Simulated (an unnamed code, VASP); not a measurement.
SrBrCl: VASP beside the unnamed code

INCAR

```
PREC = Accurate ; ENCUT = 400
EDIFF = 1E-6 ; ISMEAR = 0
SIGMA = 0.05 ; LREAL = F
LASPH = T ; NELM = 120
ALGO = Normal ; ISIF = 2
LWAVE = F ; LCHARG = F
LDIPOL = T ; IDIPOL = 3
DIPOL = 0.5 0.5 0.396 ; GGA = PE
IVDW = 12 ; NBANDS = 33
GGA_COMPAT = F ; NELMDL = -8
```

Contents of KPOINTS:

```
Automatic mesh
0
Gamma
  9 9 1
```

Contents of POSCAR:

```
SrBrCl
1.0
    4.2396163994      0.0000000000      0.0000000000
   -2.1198081997      3.6716155041      0.0000000000
    0.0000000000      0.0000000000     24.4307857588
Sr Cl Br
2 2 2
Direct
    0.0000000000      0.0000000000      0.2599750270
    0.0000000000      0.8888888889      0.5316812852
    0.3333333333      0.6666666667      0.3260391605
    0.3333333333      1.5555555556      0.4656171517
    0.3333333333      0.6666666667      0.1841938300
    0.3333333333      1.5555555556      0.6074624822
```

Input for the unnamed code:

```yaml
crystal:
  lattice:
    - [4.2396163994, 0.0, 0.0]
    - [-2.1198081997, 3.6716155041, 0.0]
    - [0.0, 0.0, 24.4307857588]
  atoms:
    - { symbol: Sr, position: [0.0, 0.0, 0.259975027] }
    - { symbol: Cl, position: [0.3333333333, 0.6666666667, 0.3260391605] }
    - { symbol: Br, position: [0.3333333333, 0.6666666667, 0.18419383] }
    - { symbol: Sr, position: [0.0, 0.8888888889, 0.5316812852] }
    - { symbol: Cl, position: [0.3333333333, 1.5555555556, 0.4656171517] }
    - { symbol: Br, position: [0.3333333333, 1.5555555556, 0.6074624822] }
basis:
  ecutwfc: 420
kpoints:
  mp_grid: { grid: [9, 9, 1] }
hamiltonian:
  xc: pbe
  dispersion: d3bj
scf:
  occupations: { method: gaussian, width: 0.05 }
output:
  forces: true
  eigenvalues: true
efield:
  axis: 3
  dipole_correction: true
  ramp_width: 0.04
```

Alike in both runs: task single point; functional PBE; dispersion D3(BJ); k mesh 9 × 9 × 1; occupations gaussian, width 0.05 eV; no spin polarisation.

|  | VASP | unnamed code |
| --- | --- | --- |
| version | VASP 6.6.1 | unnamed code |
| potentials or method | VASP PAW PBE potentials, release 64 (Sr_sv, Cl, Br), cutoff 400 eV | scalar-relativistic, plane waves, PAW |
| valence electrons in the cell | 48 | 48 |

|  | VASP | unnamed code | unnamed code less VASP |
| --- | --- | --- | --- |
| gap on the k mesh at the Fermi level (eV) | 4.43 | 4.43 | -0.005 |
| least direct gap on the mesh (eV) | 4.45 | 4.45 | -0.005 |
| rms of the force components (eV/Å) | 0.029 | 0.035 | +0.0062 |

Run times:

- unnamed code: 46 s of wall time on 1 thread of an Arm Neoverse V2, started by `dft run input.yaml --threads 1 --pin off --max-ram 3072MiB --backend cpu --events-out ev --progress --plain --runs-dir out`.

Each run was timed once on a shared host, so it is rough. A time includes anything else that the run computed. The unnamed code was a development build.
